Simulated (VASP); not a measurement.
# LiNbO3 (R3c) in VASP: a series of runs, part 3 of 3

VASP 6.6.1.

## (4) Single point, PBE (10.24 Å³/atom)

This run uses another cell than the first one, of 10.24 Å³/atom.

INCAR

```
ALGO     = Normal         # electronic algorithm
EDIFF    = 1E-6           # SCF threshold, eV
ENCUT    = 520            # plane-wave cutoff, eV
GGA      = PE             # functional
ISIF     = 2              # what is computed and relaxed
ISMEAR   = 0              # smearing method
LASPH    = True           # aspherical terms in the spheres
LCHARG   = True           # write CHGCAR
LELF     = True           # ELF
LREAL    = False          # projectors in reciprocal space
LVHAR    = True         
LWAVE    = False          # write WAVECAR
NBANDS   = 45             # bands
NELM     = 100            # most SCF steps
PREC     = Accurate       # precision mode
SIGMA    = 0.02           # smearing width, eV
```

KPOINTS

```
k-points
0
Gamma
  6 6 6
```

POSCAR

```
LiNbO3
1.0
    2.5383084811      1.4654930848      4.5886585161
   -2.5383084811      1.4654930848      4.5886585161
    0.0000000000     -2.9309861696      4.5886585161
Li Nb O
2 2 6
Direct
    0.2826340066      0.2826340066      0.2826340066
    0.7826340066      0.7826340066      0.7826340066
   -0.0002276251     -0.0002276251     -0.0002276251
    0.4997723749      0.4997723749      0.4997723749
    0.1014005287      0.3706069054      0.7174011844
    0.7174011844      0.1014005287      0.3706069054
    0.3706069054      0.7174011844      0.1014005287
    0.2174011844      0.8706069054      0.6014005287
    0.8706069054      0.6014005287      0.2174011844
    0.6014005287      0.2174011844      0.8706069054
```

Potentials or basis: VASP PAW PBE potentials, release 64 (Li_sv, Nb_sv, O).

Launch:

```
> cat potpaw_PBE.64/Li_sv/POTCAR potpaw_PBE.64/Nb_sv/POTCAR potpaw_PBE.64/O/POTCAR > POTCAR
> mpirun -np 1 vasp_std > vasp.out
```

OUTCAR:

```text
EDIFF = 1E-6
   ENCUT = 520
   GGA = PE
   ISIF = 2
   ISMEAR = 0
   LASPH = True
   LREAL = False
   NELM = 100
   PREC = Accurate

 ion  position               nearest neighbor table
   1  0.283  0.283  0.283-   8 1.99  10 1.99   9 1.99   5 2.22   7 2.22   6 2.22
   2  0.783  0.783  0.783-   7 1.99   6 1.99   5 1.99   9 2.22   8 2.22  10 2.22
   3  1.000  1.000  1.000-   5 1.88   6 1.88   7 1.88   9 2.12   8 2.12  10 2.12
   4  0.500  0.500  0.500-   9 1.88  10 1.88   8 1.88   5 2.12   7 2.12   6 2.12
   5  0.101  0.371  0.717-   3 1.88   2 1.99   4 2.12   1 2.22
   6  0.717  0.101  0.371-   3 1.88   2 1.99   4 2.12   1 2.22
   7  0.371  0.717  0.101-   3 1.88   2 1.99   4 2.12   1 2.22
   8  0.217  0.871  0.601-   4 1.88   1 1.99   3 2.12   2 2.22
   9  0.871  0.601  0.217-   4 1.88   1 1.99   3 2.12   2 2.22
  10  0.601  0.217  0.871-   4 1.88   1 1.99   3 2.12   2 2.22

  LATTYP: Found a trigonal (rhomboedric) cell.
 ALAT       =     5.4448569223
 COS(alpha) =     0.5653438256

  Lattice vectors:

 A1 = (   2.5383084811,   1.4654930848,   4.5886585161)
 A2 = (  -2.5383084811,   1.4654930848,   4.5886585161)
 A3 = (   0.0000000000,  -2.9309861696,   4.5886585161)

Analysis of symmetry for initial positions (statically):
=====================================================================
 Subroutine PRICEL returns:
 Original cell was already a primitive cell.

 Routine SETGRP: Setting up the symmetry group for a
 trigonal (rhombohedral) supercell.

 Subroutine GETGRP returns: Found  6 space group operations
 (whereof  3 operations were pure point group operations)
 out of a pool of 12 trial point group operations.

The static configuration has the point symmetry C_3 .
 The point group associated with its full space group is C_3v.

Analysis of symmetry for dynamics (positions and initial velocities):
=====================================================================
 Subroutine PRICEL returns:
 Original cell was already a primitive cell.

 Routine SETGRP: Setting up the symmetry group for a
 trigonal (rhombohedral) supercell.

 Subroutine GETGRP returns: Found  6 space group operations
 (whereof  3 operations were pure point group operations)
 out of a pool of 12 trial point group operations.

The dynamic configuration has the point symmetry C_3 .
 The point group associated with its full space group is C_3v.

 Subroutine INISYM returns: Found  6 space group operations
 (whereof  3 operations are pure point group operations),
 and found     1 'primitive' translations

----------------------------------------------------------------------------------------

                                     Primitive cell

  volume of cell :     102.4154

  direct lattice vectors                    reciprocal lattice vectors
     2.538308481  1.465493085  4.588658516     0.196981574  0.113727365  0.072642872
    -2.538308481  1.465493085  4.588658516    -0.196981574  0.113727365  0.072642872
     0.000000000 -2.930986170  4.588658516     0.000000000 -0.227454730  0.072642872

  length of vectors
[... 60 lines left out ...]
  0.333333  0.166667 -0.000000     12.000000
[... 16 lines left out ...]
  0.500000  0.500000  0.166667      6.000000
 -0.333333  0.500000  0.166667     12.000000
 [... further k-points ...]
   k-points           NKPTS =     32   k-points in BZ     NKDIM =     32   number of bands    NBANDS=     45
   number of dos      NEDOS =    301   number of ions     NIONS =     10
   total plane-waves  NPLWV =  64000
   dimension x,y,z NGX =    40 NGY =   40 NGZ =   40
   dimension x,y,z NGXF=    80 NGYF=   80 NGZF=   80
   ions per type =               2   2   6
   NGX,Y,Z   is equivalent  to a cutoff of  12.21, 12.21, 12.21 a.u.
   NGXF,Y,Z  is equivalent  to a cutoff of  24.43, 24.43, 24.43 a.u.
 SYSTEM =  unknown system
   PREC   = accura    normal or accurate (medium, high low for compatibility)
   ISTART =      0    job   : 0-new  1-cont  2-samecut
   ICHARG =      2    charge: 1-file 2-atom 10-const
   ISPIN  =      1    spin polarized calculation?
   LNONCOLLINEAR =      F non collinear calculations
   LSORBIT =      F    spin-orbit coupling
   LASPH  =      T    aspherical Exc in radial PAW
   ENCUT  =  520.0 eV  38.22 Ry    6.18 a.u.  10.12 10.12 10.12*2*pi/ulx,y,z
   NELM   =    100;   NELMIN=  2; NELMDL= -5     # of ELM steps
   EDIFF  = 0.1E-05   stopping-criterion for ELM
   LREAL  =      F    real-space projection
   EDIFFG = 0.1E-04   stopping-criterion for IOM
   NSW    =      0    number of steps for IOM
   IBRION =     -1    ionic relax: 0-MD 1-quasi-New 2-CG
   NFREE  =      0    steps in history (QN), initial steepest desc. (CG)
   ISIF   =      2    stress and relaxation
   ISYM   =      2    0-nonsym 1-usesym 2-fastsym
   POTIM  = 0.5000    time-step for ionic-motion
   TEBEG  =    0.0;   TEEND  =   0.0 temperature during run
   PSTRESS=    0.0 pullay stress
   NELECT =      68.0000    total number of electrons
   NUPDOWN=      -1.0000    fix difference up-down
   EMIN   =  10.00;   EMAX   =-10.00  energy-range for DOS
   EFERMI =   0.00;   METHOD = LEGACY
   ISMEAR =     0;   SIGMA  =   0.02  broadening in eV -4-tet -1-fermi 0-gaus
   EFERMI_NEDOS =   21; number of points for ismear=-14 and -15
   IALGO  =     38    algorithm
   IMIX   =      4    mixing-type and parameters
     AMIX     =   0.40;   BMIX     =  1.00
     AMIX_MAG =   1.60;   BMIX_MAG =  1.00
  volume/ion in A,a.u.               =      10.24        69.11
  Fermi-wavevector in a.u.,A,eV,Ry     =   1.428201  2.698909 27.752604  2.039759
  Thomas-Fermi vector in A             =   2.548289
   LORBIT       =      0    0 simple, 1 ext, 2 COOP (PROOUT), +10 PAW based schemes
   GGA     = PE    functional components
   LHFCALC =     F    Hartree Fock is set to
   AEXX    =    0.0000 exact exchange contribution
   IVDW    =     0    specifies the selected vdW correction
   LEPSILON=     F    determine dielectric tensor
   LRPA    =     F    only Hartree local field effects (RPA)
 non-spin polarized calculation
 Gauss-broadening in eV      SIGMA  =   0.02
  energy-cutoff  :      520.00
  volume of cell :      102.42
 maximum number of plane-waves:      2778
   NGX = 21   NGY = 21   NGZ = 21

 number of electron      68.0000008 magnetization

 Free energy of the ion-electron system (eV)
  ---------------------------------------------------
  ext. energy  EPLUGINS =         0.00000000
  ---------------------------------------------------
  free energy    TOTEN  =       -79.89628484 eV

  energy without entropy =      -79.89628484  energy(sigma->0) =      -79.89628484

 E-fermi :   3.9930     XC(G=0): -11.0145

 val. band max:        3.8741792557   @ k =   0.1667   0.1667   0.1667
 cond. band min:       7.4816757725   @ k =  -0.3333   0.3333   0.0000
 fundamental gap:      3.6074965168
 Fermi energy:         3.9930375898

 k-point     1 :       0.0000    0.0000    0.0000
  band No.  band energies     occupation
      1     -50.2804      2.00000
      2     -50.2626      2.00000
      3     -38.4420      2.00000
      4     -38.4387      2.00000
      5     -26.5959      2.00000
      6     -26.5959      2.00000
[... 1141 lines left out ...]
     44      13.5444      0.00000
     45      14.6788      0.00000

 [... further k-points ...]

------------------------ aborting loop because EDIFF is reached ----------------------------------------

  FORCE on cell =-STRESS in cart. coord.  units (eV):
  Direction    XX          YY          ZZ          XY          YZ          ZX
  --------------------------------------------------------------------------------------
  -------------------------------------------------------------------------------------
  Total        4.6102623      4.6102623      4.6104835      0.0000000     -0.0000000      0.0000000
  in kB       72.1225467     72.1225467     72.1260067      0.0000000     -0.0000000      0.0000000
  external PRESSURE =      72.1237000 kB  Pullay stress =       0.0000000 kB

 VOLUME and BASIS-vectors are now :
 -----------------------------------------------------------------------------
  energy-cutoff  :      520.00
  volume of cell :      102.42
      direct lattice vectors                 reciprocal lattice vectors
     2.538308481  1.465493085  4.588658516     0.196981574  0.113727365  0.072642872
    -2.538308481  1.465493085  4.588658516    -0.196981574  0.113727365  0.072642872
     0.000000000 -2.930986170  4.588658516     0.000000000 -0.227454730  0.072642872

 POSITION                                       TOTAL-FORCE (eV/Angst)
 -----------------------------------------------------------------------------------
      0.00000      0.00000      3.89073        -0.000000      0.000000      0.007529
      0.00000      0.00000     10.77372        -0.000000      0.000000      0.007529
      0.00000      0.00000     13.76284        -0.000000      0.000000     -0.021960
      0.00000      0.00000      6.87985        -0.000000      0.000000     -0.021960
     -0.68333     -1.41097      5.45779         0.013137      0.000248      0.004810
      1.56360      0.11370      5.45779        -0.006783      0.011253      0.004810
     -0.88027      1.29726      5.45779        -0.006354     -0.011501      0.004810
     -1.65804     -0.16823      7.75212         0.006354     -0.011501      0.004810
      0.68333      1.52002      7.75212        -0.013137      0.000248      0.004810
      0.97471     -1.35179      7.75212         0.006783      0.011253      0.004810
 -----------------------------------------------------------------------------------
    total drift:                                0.000000      0.000001     -0.000438

  FREE ENERGIE OF THE ION-ELECTRON SYSTEM (eV)
  ---------------------------------------------------
  free  energy   TOTEN  =       -79.8962848359 eV

  energy  without entropy=      -79.8962848359  energy(sigma->0) =      -79.89628484
```

Run time: 2.7 min. Hardware: 1 thread of Intel Xeon Platinum 8375C at 2.90GHz (Ice Lake), shared host; peak memory 0.31 GiB.

What came out:

```
Free energy            : -79.8963 eV
Largest force          : 0.022 eV/Å
Band gap on the k mesh : 3.61 eV (least direct gap 3.68 eV)
```

Forces on the atoms (eV/Å):
```
Li   0.000  0.000  0.008
Li   0.000  0.000  0.008
Nb   0.000  0.000 -0.022
Nb   0.000  0.000 -0.022
O    0.013  0.000  0.005
O   -0.007  0.011  0.005
O   -0.006 -0.012  0.005
O    0.006 -0.012  0.005
O   -0.013  0.000  0.005
O    0.007  0.011  0.005
```

Caveat: the cutoff is under 1.25 times the usual one of these potentials, so pressure, stress and relaxed cells hold a basis-set (Pulay) error.

## (5) The runs side by side

| cell | gap on the mesh (eV) | largest force (eV/Å) |
| --- | --- | --- |
| a = 5.332 Å, angles 55.4°, 10 atoms, atomic positions A | 3.65 | 0.03 |
| a = 5.390 Å, angles 55.5°, 10 atoms, atomic positions B | 3.63 | 0.03 |
| a = 5.445 Å, angles 55.6°, 10 atoms, atomic positions C | 3.61 | 0.02 |

Alike in all rows: task single point; level PBE; potentials or basis VASP PAW PBE potentials, release 64 (Li_sv, Nb_sv, O); no spin polarisation; k mesh 6 × 6 × 6; cutoff (eV) 520; smearing gaussian 0.02 eV.

Caveats: the cutoff is under 1.25 times the usual one of these potentials, so pressure, stress and relaxed cells hold a basis-set (Pulay) error.

Absolute energies hang on the potentials; compare differences alone.
